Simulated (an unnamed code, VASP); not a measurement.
**Two plane-wave programs on MoSe**

Contents of POSCAR:

```
MoSe
1.0
    3.9509450303      0.0000000000      0.0000000000
   -1.9754725151      3.4216187652      0.0000000000
    0.0000000000      0.0000000000      6.7269746533
Mo Se
2 2
Direct
    0.0000000000      0.0000000000      0.0000000000
    0.0000000000      0.0000000000      0.5000000000
    0.3333333333      0.6666666667      0.2500000000
    0.6666666667      0.3333333333      0.7500000000
```

INCAR.step1

```
SYSTEM = MoSe
PREC = Accurate
ENCUT = 520
ISMEAR = 0
SIGMA = 0.1
LREAL = .FALSE.
LASPH = .TRUE.
NELM = 150
LMAXMIX = 4
LDAU = .TRUE.
LDAUTYPE = 2
LDAUL = 2 -1
LDAUU = 4.38 0
LDAUJ = 0 0
NBANDS = 28
GGA = PE
ALGO = Normal
EDIFF = 1E-4
LWAVE = .TRUE.
LCHARG = .FALSE.
```

The input INCAR.step2:

```
SYSTEM = MoSe
PREC = Accurate
ENCUT = 520
EDIFF = 1E-6
ISMEAR = 0
SIGMA = 0.1
LREAL = .FALSE.
LASPH = .TRUE.
NELM = 150
ALGO = Normal
ISIF = 2
LWAVE = .FALSE.
LCHARG = .FALSE.
LMAXMIX = 4
LDAU = .TRUE.
LDAUTYPE = 2
LDAUL = 2 -1
LDAUU = 4.38 0
LDAUJ = 0 0
LDAUPRINT = 1
METAGGA = R2SCAN
LMIXTAU = .TRUE.
NBANDS = 28
ISTART = 1
```

KPOINTS

```
regular mesh
0
G
  12 12 6
  0 0 0
```

Input for the unnamed code:

```yaml
crystal:
  lattice:
    - [3.9509450303, 0.0, 0.0]
    - [-1.9754725151, 3.4216187652, 0.0]
    - [0.0, 0.0, 6.7269746533]
  atoms:
    - { symbol: Mo, position: [0.0, 0.0, 0.0] }
    - { symbol: Mo, position: [0.0, 0.0, 0.5] }
    - { symbol: Se, position: [0.3333333333, 0.6666666667, 0.25] }
    - { symbol: Se, position: [0.6666666667, 0.3333333333, 0.75] }
basis:
  ecutwfc: 500
kpoints:
  mp_grid: { grid: [12, 12, 6] }
hamiltonian:
  xc: r2scan
  hubbard: { sites: [{ species: Mo, l: d, u_eff: 4.38 }] }
scf:
  occupations: { method: gaussian, width: 0.1 }
output:
  forces: true
  stress: true
  eigenvalues: true
  write_density: true
  write_potential: true
  elf: true
  volumetric_format: npy
```

Alike in both runs: task single point; functional r2SCAN; k mesh 12 × 12 × 6; occupations gaussian, width 0.1 eV; no spin polarisation; Hubbard terms Mo d U = 4.38 eV.

|  | VASP | unnamed code |
| --- | --- | --- |
| version | VASP 6.6.1 | unnamed code |
| potentials or method | VASP PAW PBE potentials, release 64 (Mo_sv, Se) | scalar-relativistic, plane waves, PAW |
| plane-wave cutoff (eV) | 520 | 500 |
| valence electrons in the cell | 40 | 60 |

The unnamed code gave:

```
pressure (GPa)                                                : -8.5
traceless stress, the component that is largest in VASP (GPa) : 0.51
```

Problem. Estimate VASP's values.

Solution. Pressure (GPa): -10.2; traceless stress, the component that is largest in VASP (GPa): 0.68.

VASP's potentials were made for PBE, not for r2SCAN. The programs project onto different local orbitals, so the same U acts differently, and such runs can settle in different states. VASP's potentials hold 40 valence electrons a cell and the unnamed code's 60, so a difference there can come from the potentials and not from the codes.

Cost of the runs:

- unnamed code: 35 s of wall time on 1 thread of an Intel Xeon Platinum 8488C (Sapphire Rapids), started by `dft run input.yaml --threads 1 --pin off --max-ram 2560MiB --backend cpu --events-out ev --progress --plain --runs-dir out`.

Each time is that of a single run on a shared host, so it is rough. A run may also have computed things that aren't shown. The unnamed code was a development build.
